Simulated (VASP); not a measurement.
# NiO2 (Cmcm) in VASP: a series of runs

The runs below take NiO2 through single point, with PBEsol.

Program: VASP 6.6.1. These are calculated values, not measurements. Logs are shortened: lines on timing, memory, paths and dates and some standing lists are left out, and cuts for length are marked.

### 1 The cell of the first run

Symmetry: Cmcm, No. 63, orthorhombic system. The conventional cell has a = 2.783 Å, b = 4.845 Å, c = 10.843 Å, α = 90.00°, β = 90.00°, γ = 90.00°. Ni (site symmetry 2/m) has 6 O at 1.86 to 1.87 Å within 2.5 Å. Within 2.5 Å of O (site symmetry m) lie 3 Ni at 1.86 to 1.87 Å and 3 O at 2.46 to 2.47 Å.

### 2 Single point, PBEsol (strain +0.0050 x Voigt [0, 1, 0, 0, 0, 0])

INCAR reads:

```
SYSTEM = NiO2
PREC = Accurate
ENCUT = 520
EDIFF = 1E-6
ISMEAR = 0
SIGMA = 0.05
LREAL = .FALSE.
LASPH = .TRUE.
NELM = 80
ALGO = Normal
ISIF = 2
LWAVE = .FALSE.
LCHARG = .TRUE.
GGA = PS
LELF = .TRUE.
LVHAR = .TRUE.
NBANDS = 31
```

KPOINTS reads:

```
regular mesh
0
G
  12 12 4
  0 0 0
```

POSCAR reads:

```
NiO2
1.0
    2.7833395248      0.0000000000      0.0000000000
   -1.3916697624      2.4224949495      0.0000000000
    0.0000000000      0.0000000000     10.8430490062
Ni O
2 4
Direct
    0.0000000000      0.0000000000      0.0000000000
    0.0000000000      0.0000000000      0.5000000000
    0.6666666667      0.3333333333      0.0860929541
    0.6666666667      0.3333333333      0.4139070459
    0.3333333333      0.6666666667      0.9139070459
    0.3333333333      0.6666666667      0.5860929541
```

Potentials or basis: VASP PAW PBE potentials, release 64 (Ni, O).

Run with:

```sh
cat potpaw_PBE.64/Ni/POTCAR potpaw_PBE.64/O/POTCAR > POTCAR
mpirun -np 1 vasp_std > vasp.out
```

OUTCAR:

```text
SYSTEM = NiO2
   PREC = Accurate
   ENCUT = 520
   EDIFF = 1E-6
   ISMEAR = 0
   LREAL = .FALSE.
   LASPH = .TRUE.
   NELM = 80
   ISIF = 2
   GGA = PS

 ion  position               nearest neighbor table
   1  0.000  0.000  0.000-   3 1.86   5 1.86   3 1.86   5 1.86   3 1.87   5 1.87
   2  0.000  0.000  0.500-   4 1.86   6 1.86   4 1.86   6 1.86   4 1.87   6 1.87
   3  0.667  0.333  0.086-   1 1.86   1 1.86   1 1.87
   4  0.667  0.333  0.414-   2 1.86   2 1.86   2 1.87
   5  0.333  0.667  0.914-   1 1.86   1 1.86   1 1.87
   6  0.333  0.667  0.586-   2 1.86   2 1.86   2 1.87

  LATTYP: Found a base centered orthorhombic cell.
 ALAT       =     2.7833395248
 B/A-ratio  =     1.7407110616
 C/A-ratio  =     3.8956975639

  Lattice vectors:

 A1 = (   1.3916697624,  -2.4224949495,   0.0000000000)
 A2 = (   1.3916697624,   2.4224949495,   0.0000000000)
 A3 = (   0.0000000000,   0.0000000000,  10.8430490062)

Analysis of symmetry for initial positions (statically):
=====================================================================
 Subroutine PRICEL returns:
 Original cell was already a primitive cell.

 Routine SETGRP: Setting up the symmetry group for a
 base centered orthorhombic supercell.

 Subroutine GETGRP returns: Found  8 space group operations
 (whereof  4 operations were pure point group operations)
 out of a pool of  8 trial point group operations.

The static configuration has the point symmetry C_2h.
 The point group associated with its full space group is D_2h.

Analysis of symmetry for dynamics (positions and initial velocities):
=====================================================================
 Subroutine PRICEL returns:
 Original cell was already a primitive cell.

 Routine SETGRP: Setting up the symmetry group for a
 base centered orthorhombic supercell.

 Subroutine GETGRP returns: Found  8 space group operations
 (whereof  4 operations were pure point group operations)
 out of a pool of  8 trial point group operations.

The dynamic configuration has the point symmetry C_2h.
 The point group associated with its full space group is D_2h.

 Subroutine INISYM returns: Found  8 space group operations
 (whereof  4 operations are pure point group operations),
 and found     1 'primitive' translations

----------------------------------------------------------------------------------------

                                     Primitive cell

  volume of cell :      73.1106

  direct lattice vectors                    reciprocal lattice vectors
     2.783339525  0.000000000  0.000000000     0.359280638  0.206398779  0.000000000
    -1.391669762  2.422494949  0.000000000     0.000000000  0.412797558  0.000000000
     0.000000000  0.000000000 10.843049006     0.000000000  0.000000000  0.092224982

  length of vectors
     2.783339525  2.793783547 10.843049006     0.414346513  0.412797558  0.092224982

  position of ions in fractional coordinates (direct lattice)
     0.000000000  0.000000000  0.000000000
     0.000000000  0.000000000  0.500000000
     0.666666667  0.333333333  0.086092954
     0.666666667  0.333333333  0.413907046
     0.333333333  0.666666667  0.913907046
     0.333333333  0.666666667  0.586092954

  ion indices of the primitive-cell ions
   primitive index   ion index
                 1           1
                 2           2
                 3           3
                 4           4
                 5           5
                 6           6

----------------------------------------------------------------------------------------

 KPOINTS: regular mesh

Automatic generation of k-mesh.
 Grid dimensions read from file:
 generate k-points for:   12   12    4

 Generating k-lattice:

  Cartesian coordinates                     Fractional coordinates (reciprocal lattice)
     0.029940053  0.017199898  0.000000000     0.083333333 -0.000000000  0.000000000
     0.000000000  0.034399797  0.000000000     0.000000000  0.083333333  0.000000000
     0.000000000  0.000000000  0.023056246     0.000000000  0.000000000  0.250000000

  Length of vectors
     0.034528876  0.034399797  0.023056246

  Shift w.r.t. Gamma in fractional coordinates (k-lattice)
     0.000000000  0.000000000  0.000000000

 Subroutine IBZKPT returns following result:
 ===========================================

 Found    129 irreducible k-points:

 Following reciprocal coordinates:
            Coordinates               Weight
  0.000000  0.000000  0.000000      1.000000
  0.083333  0.000000  0.000000      4.000000
  0.166667  0.000000  0.000000      4.000000
  0.250000  0.000000  0.000000      4.000000
  0.333333  0.000000  0.000000      4.000000
  0.416667  0.000000  0.000000      4.000000
[... 16 lines left out ...]
  0.333333  0.166667  0.000000      4.000000
  0.416667  0.166667  0.000000      4.000000
 [... further k-points ...]
   k-points           NKPTS =    129   k-points in BZ     NKDIM =    129   number of bands    NBANDS=     31
   number of dos      NEDOS =    301   number of ions     NIONS =      6
   total plane-waves  NPLWV =  48384
   dimension x,y,z NGX =    24 NGY =   24 NGZ =   84
   dimension x,y,z NGXF=    48 NGYF=   48 NGZF=  168
   ions per type =               2   4
   NGX,Y,Z   is equivalent  to a cutoff of  14.33, 14.28, 12.88 a.u.
   NGXF,Y,Z  is equivalent  to a cutoff of  28.67, 28.56, 25.76 a.u.
 SYSTEM =  NiO2
   PREC   = accura    normal or accurate (medium, high low for compatibility)
   ISTART =      0    job   : 0-new  1-cont  2-samecut
   ICHARG =      2    charge: 1-file 2-atom 10-const
   ISPIN  =      1    spin polarized calculation?
   LNONCOLLINEAR =      F non collinear calculations
   LSORBIT =      F    spin-orbit coupling
   LASPH  =      T    aspherical Exc in radial PAW
   ENCUT  =  520.0 eV  38.22 Ry    6.18 a.u.   5.18  5.19 20.16*2*pi/ulx,y,z
   NELM   =     80;   NELMIN=  2; NELMDL= -5     # of ELM steps
   EDIFF  = 0.1E-05   stopping-criterion for ELM
   LREAL  =      F    real-space projection
   EDIFFG = 0.1E-04   stopping-criterion for IOM
   NSW    =      0    number of steps for IOM
   IBRION =     -1    ionic relax: 0-MD 1-quasi-New 2-CG
   NFREE  =      0    steps in history (QN), initial steepest desc. (CG)
   ISIF   =      2    stress and relaxation
   ISYM   =      2    0-nonsym 1-usesym 2-fastsym
   POTIM  = 0.5000    time-step for ionic-motion
   TEBEG  =    0.0;   TEEND  =   0.0 temperature during run
   PSTRESS=    0.0 pullay stress
   NELECT =      44.0000    total number of electrons
   NUPDOWN=      -1.0000    fix difference up-down
   EMIN   =  10.00;   EMAX   =-10.00  energy-range for DOS
   EFERMI =   0.00;   METHOD = LEGACY
   ISMEAR =     0;   SIGMA  =   0.05  broadening in eV -4-tet -1-fermi 0-gaus
   EFERMI_NEDOS =   21; number of points for ismear=-14 and -15
   IALGO  =     38    algorithm
   IMIX   =      4    mixing-type and parameters
     AMIX     =   0.40;   BMIX     =  1.00
     AMIX_MAG =   1.60;   BMIX_MAG =  1.00
  volume/ion in A,a.u.               =      12.19        82.23
  Fermi-wavevector in a.u.,A,eV,Ry     =   1.382183  2.611947 25.992978  1.910430
  Thomas-Fermi vector in A             =   2.506898
   LORBIT       =      0    0 simple, 1 ext, 2 COOP (PROOUT), +10 PAW based schemes
   GGA     = PS    functional components
   LHFCALC =     F    Hartree Fock is set to
   AEXX    =    0.0000 exact exchange contribution
   IVDW    =     0    specifies the selected vdW correction
   LEPSILON=     F    determine dielectric tensor
   LRPA    =     F    only Hartree local field effects (RPA)
 non-spin polarized calculation
 Gauss-broadening in eV      SIGMA  =   0.05
  energy-cutoff  :      520.00
  volume of cell :       73.11
 maximum number of plane-waves:      1987
 NGX is ok and might be reduce to    24
   NGX = 11   NGY = 11   NGZ = 41

 number of electron      44.0000005 magnetization

 Free energy of the ion-electron system (eV)
  ---------------------------------------------------
  ext. energy  EPLUGINS =         0.00000000
  ---------------------------------------------------
  free energy    TOTEN  =       -37.51613299 eV

  energy without entropy =      -37.51613299  energy(sigma->0) =      -37.51613299

 E-fermi :   1.2877     XC(G=0):  -9.7413

 val. band max:        1.0349738367   @ k =  -0.1667   0.0833   0.0000
 cond. band min:       2.1499429049   @ k =   0.0000   0.2500   0.0000
 fundamental gap:      1.1149690682
 Fermi energy:         1.2876557569

 k-point     1 :       0.0000    0.0000    0.0000
  band No.  band energies     occupation
      1     -18.5303      2.00000
      2     -18.5156      2.00000
      3     -16.0860      2.00000
      4     -16.0565      2.00000
      5      -4.5364      2.00000
      6      -4.5348      2.00000
[... 23 lines left out ...]
     30      12.0631      0.00000
     31      13.2514      0.00000

 k-point     2 :       0.0833    0.0000    0.0000
  band No.  band energies     occupation
      1     -18.4360      2.00000
      2     -18.4215      2.00000
      3     -16.0896      2.00000
      4     -16.0614      2.00000
      5      -4.5894      2.00000
      6      -4.5744      2.00000
[... 23 lines left out ...]
     30      12.3946      0.00000
     31      13.5795      0.00000

 k-point     3 :       0.1667    0.0000    0.0000
  band No.  band energies     occupation
      1     -18.1672      2.00000
      2     -18.1531      2.00000
      3     -16.1036      2.00000
      4     -16.0785      2.00000
      5      -4.7116      2.00000
      6      -4.6708      2.00000
[... 23 lines left out ...]
     30      13.2174      0.00000
     31      14.1219      0.00000

 k-point     4 :       0.2500    0.0000    0.0000
  band No.  band energies     occupation
      1     -17.7661      2.00000
      2     -17.7526      2.00000
      3     -16.1362      2.00000
      4     -16.1153      2.00000
      5      -4.8055      2.00000
      6      -4.7468      2.00000
[... 635 lines left out ...]
     30      15.2026      0.00000
     31      15.5210      0.00000

 k-point    23 :       0.3333    0.1667    0.0000
  band No.  band energies     occupation
      1     -16.7683      2.00000
      2     -16.7566      2.00000
      3     -16.3013      2.00000
      4     -16.2883      2.00000
      5      -5.1134      2.00000
      6      -5.0824      2.00000
[... 23 lines left out ...]
     30      14.9491      0.00000
     31      15.5109      0.00000

 k-point    24 :       0.4167    0.1667    0.0000
  band No.  band energies     occupation
      1     -16.5329      2.00000
      2     -16.5214      2.00000
      3     -16.4252      2.00000
      4     -16.4133      2.00000
      5      -5.2976      2.00000
      6      -5.2681      2.00000
[... 23 lines left out ...]
     30      14.7467      0.00000
     31      15.1212      0.00000

 [... further k-points ...]
[... 5 lines left out ...]
  --------------------------------------------------------------------------------------
  -------------------------------------------------------------------------------------
  Total        0.0784251     -0.4683318     -0.0553228      0.0000000     -0.0000000      0.0000000
  in kB        1.7186409    -10.2632229     -1.2123679      0.0000000     -0.0000000      0.0000000
  external PRESSURE =      -3.2523166 kB  Pullay stress =       0.0000000 kB

 VOLUME and BASIS-vectors are now :
 -----------------------------------------------------------------------------
  energy-cutoff  :      520.00
  volume of cell :       73.11
      direct lattice vectors                 reciprocal lattice vectors
     2.783339525  0.000000000  0.000000000     0.359280638  0.206398779  0.000000000
    -1.391669762  2.422494949  0.000000000     0.000000000  0.412797558  0.000000000
     0.000000000  0.000000000 10.843049006     0.000000000  0.000000000  0.092224982

 POSITION                                       TOTAL-FORCE (eV/Angst)
 -----------------------------------------------------------------------------------
      0.00000      0.00000      0.00000        -0.000000      0.000000      0.000000
      0.00000      0.00000      5.42152         0.000000      0.000000      0.000000
      1.39167      0.80750      0.93351         0.000000      0.025299      0.001760
      1.39167      0.80750      4.48801         0.000000      0.025299     -0.001760
     -0.00000      1.61500      9.90954         0.000000     -0.025299     -0.001760
     -0.00000      1.61500      6.35503         0.000000     -0.025299      0.001760
 -----------------------------------------------------------------------------------
    total drift:                               -0.000000      0.000000      0.000000

  FREE ENERGIE OF THE ION-ELECTRON SYSTEM (eV)
  ---------------------------------------------------
  free  energy   TOTEN  =       -37.5161329924 eV

  energy  without entropy=      -37.5161329924  energy(sigma->0) =      -37.51613299
```

It took 2.8 min on 1 thread of Intel Xeon 6975P-C (Granite Rapids), shared host; peak memory 0.36 GiB.

What came out:

* Free energy: -37.5161 eV
* Pressure: -0.3 GPa
* Largest force: 0.025 eV/Å
* Band gap on the k mesh: 1.11 eV (least direct gap 1.36 eV)

Forces on the atoms (eV/Å):
```
Ni   0.000  0.000  0.000
Ni   0.000  0.000  0.000
O    0.000  0.025  0.002
O    0.000  0.025 -0.002
O    0.000 -0.025 -0.002
O    0.000 -0.025  0.002
```

Levels at points of the mesh, in eV from the valence-band top:
```csv
k point,band 18,band 19,band 20,band 21,band 22,band 23,band 24,band 25,band 26,band 27
"(0.00, 0.00, 0.00)",-1.01,-1.00,-0.99,-0.21,-0.08,2.34,2.35,2.36,2.36,7.38
"(0.50, 0.00, 0.00)",-1.66,-1.62,-1.61,-0.99,-0.96,1.63,1.74,2.23,2.24,11.84
"(0.00, 0.50, 0.00)",-1.67,-1.61,-1.60,-1.01,-0.98,1.61,1.72,2.25,2.26,11.87
"(0.00, 0.00, 0.50)",-1.02,-1.00,-1.00,-0.13,-0.13,2.34,2.34,2.36,2.36,7.89
"(0.50, 0.00, 0.50)",-1.70,-1.61,-1.61,-0.98,-0.98,1.68,1.68,2.24,2.24,12.25
"(0.00, 0.50, 0.50)",-1.70,-1.60,-1.60,-0.99,-0.99,1.67,1.67,2.25,2.25,12.27
```

Caveat: the cell differs from its parent crystal (strain +0.0050 x Voigt [0, 1, 0, 0, 0, 0]); the PAW data sets were made with another functional, which shifts forces and pressure a little; the run has no spin polarisation.

### 3 Single point, PBEsol (strain +0.0150 x Voigt [0, 1, 0, 0, 0, 0])

INCAR reads:

```
SYSTEM = NiO2
  PREC = Accurate
  ENCUT = 520
  EDIFF = 1E-7
  ISMEAR = 0
  SIGMA = 0.05
  LREAL = .FALSE.
  LASPH = .TRUE.
  NELM = 100
  ALGO = Normal
  ISIF = 2
  LWAVE = .FALSE.
  LCHARG = .FALSE.
  GGA = PS
  NBANDS = 31
```

KPOINTS is that of step 2.

POSCAR, as its differences from that of step 2:

```diff
@@ -3,3 +3,3 @@
     2.7833395248      0.0000000000      0.0000000000
-   -1.3916697624      2.4224949495      0.0000000000
+   -1.3916697624      2.4465993769      0.0000000000
     0.0000000000      0.0000000000     10.8430490062
```

Potentials or basis: VASP PAW PBE potentials, release 64 (Ni, O).

Run with:

```sh
cat potpaw_PBE.64/Ni/POTCAR potpaw_PBE.64/O/POTCAR > POTCAR
mpirun -np 1 vasp_std > vasp.out
```

It took 2.8 min on 1 thread of Intel Xeon 6975P-C (Granite Rapids), shared host; peak memory 0.37 GiB.

It converged, with:

| Property | Result |
| --- | --- |
| Free energy | -37.5044 eV |
| Pressure | -2.2 GPa |
| Largest force | 0.135 eV/Å |
| Band gap on the k mesh | 1.07 eV (least direct gap 1.33 eV) |

Forces in eV/Å, atoms in the order of the input:
```
Ni   0.000  0.000  0.000
Ni   0.000  0.000  0.000
O    0.000  0.067 -0.117
O    0.000  0.067  0.117
O    0.000 -0.067  0.117
O    0.000 -0.067 -0.117
```

Stress tensor (GPa, compression positive):
```
-1.04  0.00  0.00
 0.00 -4.49  0.00
 0.00  0.00 -1.12
```

Levels at points of the mesh, in eV from the valence-band top:
| k point | band 19 | band 20 | band 21 | band 22 | band 23 | band 24 | band 25 | band 26 |
| --- | --- | --- | --- | --- | --- | --- | --- | --- |
| (0.00, 0.00, 0.00) | -0.98 | -0.97 | -0.21 | -0.08 | 2.29 | 2.29 | 2.33 | 2.34 |
| (0.50, 0.00, 0.00) | -1.60 | -1.59 | -0.98 | -0.95 | 1.59 | 1.71 | 2.19 | 2.20 |
| (0.00, 0.50, 0.00) | -1.59 | -1.58 | -1.03 | -1.00 | 1.54 | 1.66 | 2.23 | 2.24 |
| (0.00, 0.00, 0.50) | -0.98 | -0.98 | -0.13 | -0.13 | 2.29 | 2.29 | 2.34 | 2.34 |
| (0.50, 0.00, 0.50) | -1.59 | -1.59 | -0.96 | -0.96 | 1.65 | 1.65 | 2.19 | 2.19 |
| (0.00, 0.50, 0.50) | -1.58 | -1.58 | -1.01 | -1.01 | 1.60 | 1.60 | 2.24 | 2.24 |

Caveat: the cell differs from its parent crystal (strain +0.0150 x Voigt [0, 1, 0, 0, 0, 0]); the PAW data sets were made with another functional, which shifts forces and pressure a little; the run has no spin polarisation.

### 4 Single point, PBEsol (strain +0.0200 x Voigt [0, 1, 0, 0, 0, 0])

INCAR, as its differences from that of step 3:

```diff
@@ -8,3 +8,3 @@
   LASPH = .TRUE.
-  NELM = 100
+  NELM = 80
   ALGO = Normal
```

KPOINTS reads:

```
Automatic mesh
0
G
  12 12 4
  0 0 0
```

POSCAR, as its differences from that of step 3:

```diff
@@ -3,3 +3,3 @@
     2.7833395248      0.0000000000      0.0000000000
-   -1.3916697624      2.4465993769      0.0000000000
+   -1.3916697624      2.4586515906      0.0000000000
     0.0000000000      0.0000000000     10.8430490062
```

Run with:

```sh
cat potpaw_PBE.64/Ni/POTCAR potpaw_PBE.64/O/POTCAR > POTCAR
mpirun -np 1 vasp_std > vasp.out
```

Run time: 2.9 min. Hardware: 1 thread of Intel Xeon 6975P-C (Granite Rapids), shared host; peak memory 0.37 GiB.

Results (log left out):

```yaml
Free_energy: -37.4928 eV
Pressure: -3.1 GPa
Largest_force: 0.193 eV/Å
Band_gap_on_the_k_mesh: 1.05 eV (least direct gap 1.32 eV)
```

Forces in eV/Å, atoms in the order of the input:
```
Ni   0.000  0.000  0.000
Ni   0.000  0.000  0.000
O    0.000  0.084 -0.174
O    0.000  0.084  0.174
O    0.000 -0.084  0.174
O    0.000 -0.084 -0.174
```

Stress tensor (GPa, compression positive):
```
-1.61  0.00  0.00
 0.00 -6.13  0.00
 0.00  0.00 -1.57
```

Levels at points of the mesh, in eV from the valence-band top:
```
           k point  band 19  band 20  band 21  band 22  band 23  band 24  band 25  band 26
(0.00, 0.00, 0.00)    -0.97    -0.96    -0.21    -0.08     2.26     2.27     2.32     2.33
(0.50, 0.00, 0.00)    -1.59    -1.58    -0.97    -0.94     1.58     1.70     2.17     2.18
(0.00, 0.50, 0.00)    -1.58    -1.56    -1.04    -1.01     1.51     1.63     2.22     2.23
(0.00, 0.00, 0.50)    -0.97    -0.97    -0.13    -0.13     2.26     2.26     2.32     2.32
(0.50, 0.00, 0.50)    -1.58    -1.58    -0.95    -0.95     1.64     1.64     2.17     2.17
(0.00, 0.50, 0.50)    -1.57    -1.57    -1.02    -1.02     1.57     1.57     2.23     2.23
```

Caveat: the cell differs from its parent crystal (strain +0.0200 x Voigt [0, 1, 0, 0, 0, 0]); the cell stands under tension; the PAW data sets were made with another functional, which shifts forces and pressure a little; the run has no spin polarisation.

### 5 The runs side by side

```tsv
cell	gap on the mesh (eV)	pressure (GPa)	largest force (eV/Å)
a = 2.783, b = 2.794, c = 10.843 Å, angles 90.0, 90.0, 119.9°, 6 atoms	1.11	-0.3	0.03
a = 2.783, b = 2.815, c = 10.843 Å, angles 90.0, 90.0, 119.6°, 6 atoms	1.07	-2.2	0.14
a = 2.783, b = 2.825, c = 10.843 Å, angles 90.0, 90.0, 119.5°, 6 atoms	1.05	-3.1	0.19
```

Alike in all rows: task single point; level PBEsol; potentials or basis VASP PAW PBE potentials, release 64 (Ni, O); no spin polarisation; k mesh 12 × 12 × 4; cutoff (eV) 520; smearing gaussian 0.05 eV.

Caveats: the PAW data sets were made with another functional, which shifts forces and pressure a little; the run has no spin polarisation; the cell stands under tension (at least some runs).

Total energies depend on the potentials used, so only differences within one code and one set of settings carry meaning.
